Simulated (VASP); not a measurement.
## SiO2: single point with PBE

Crystal: SiO2.

```
Si O
1.0
    -2.38858    2.41461    3.76976
     2.37049   -2.34789    3.71597
     2.42111    2.38041   -3.72745
Si O
2 4
Direct
  0.96925 0.99777 0.99925
  0.72661 0.28977 0.53905
  0.95001 0.63833 0.84845
  0.36643 0.23309 0.36250
  0.73752 0.12181 0.13937
  0.88227 0.01968 0.64493
```

* Program: VASP 6.6.1
* Task: single point
* Functional: PBE
* Potentials or basis: VASP PAW PBE potentials, release 64 (Si, O)
* Cutoff: 520 eV
* k mesh: 6 × 6 × 6
* Occupations: gaussian, width 0.02 eV
* Spin: no spin polarisation
* Dipole correction: no
* Further INCAR settings: ALGO = Normal; EDIFF = 1e-07; NBANDS = 25

```yaml
Pressure: 11.6 GPa
Largest_force: 8.281 eV/Å
Band_gap_on_the_k_mesh: 5.65 eV
```

Forces in eV/Å, atoms in the order of the input:
```
Si   4.046 -0.756  4.430
Si  -8.027  2.028 -0.166
O   -0.411  3.096 -0.029
O    1.360 -4.169 -3.784
O    1.578  0.184 -0.222
O    1.455 -0.383 -0.229
```

Stress tensor (GPa, compression positive):
```
14.24 -4.44 12.66
-4.44  8.59  5.30
12.66  5.30 11.91
```

Levels at points of the mesh, in eV from the valence-band top:
| k point | band 12 | band 13 | band 14 | band 15 | band 16 | band 17 | band 18 | band 19 | band 20 | band 21 |
| --- | --- | --- | --- | --- | --- | --- | --- | --- | --- | --- |
| (0.00, 0.00, 0.00) | -1.67 | -1.52 | -0.77 | -0.06 | 0.00 | 5.65 | 8.42 | 10.44 | 10.72 | 10.91 |
| (0.50, 0.00, 0.00) | -1.83 | -1.53 | -0.90 | -0.29 | -0.10 | 7.80 | 9.05 | 9.43 | 10.05 | 10.99 |
| (0.00, 0.50, 0.00) | -2.07 | -1.78 | -0.60 | -0.20 | -0.11 | 7.95 | 8.76 | 9.80 | 10.50 | 10.63 |
| (0.50, 0.50, 0.00) | -1.96 | -1.27 | -1.06 | -0.43 | -0.04 | 8.69 | 9.04 | 9.61 | 10.10 | 10.52 |
| (0.00, 0.00, 0.50) | -2.35 | -1.00 | -0.71 | -0.54 | -0.25 | 8.66 | 9.06 | 9.73 | 10.39 | 10.94 |
| (0.50, 0.00, 0.50) | -1.55 | -1.16 | -1.01 | -0.77 | -0.14 | 7.77 | 8.99 | 9.15 | 9.82 | 11.25 |
| (0.00, 0.50, 0.50) | -1.78 | -1.24 | -0.91 | -0.43 | -0.28 | 8.08 | 8.22 | 9.76 | 10.16 | 10.84 |
| (0.50, 0.50, 0.50) | -2.13 | -1.54 | -1.19 | -0.34 | -0.16 | 8.16 | 8.72 | 9.97 | 10.23 | 11.57 |

It took 5.4 min on 1 thread of Intel Xeon 8259CL, on a shared host, peak memory 0.35 GiB.

Caveat: the stress differs along the axes, from 9 to 14 GPa; forces of over 1 eV/Å act on the atoms, so gaps and moduli don't describe the material at rest. Expect the measured gap to be larger: semilocal functionals such as PBE lack the derivative discontinuity.
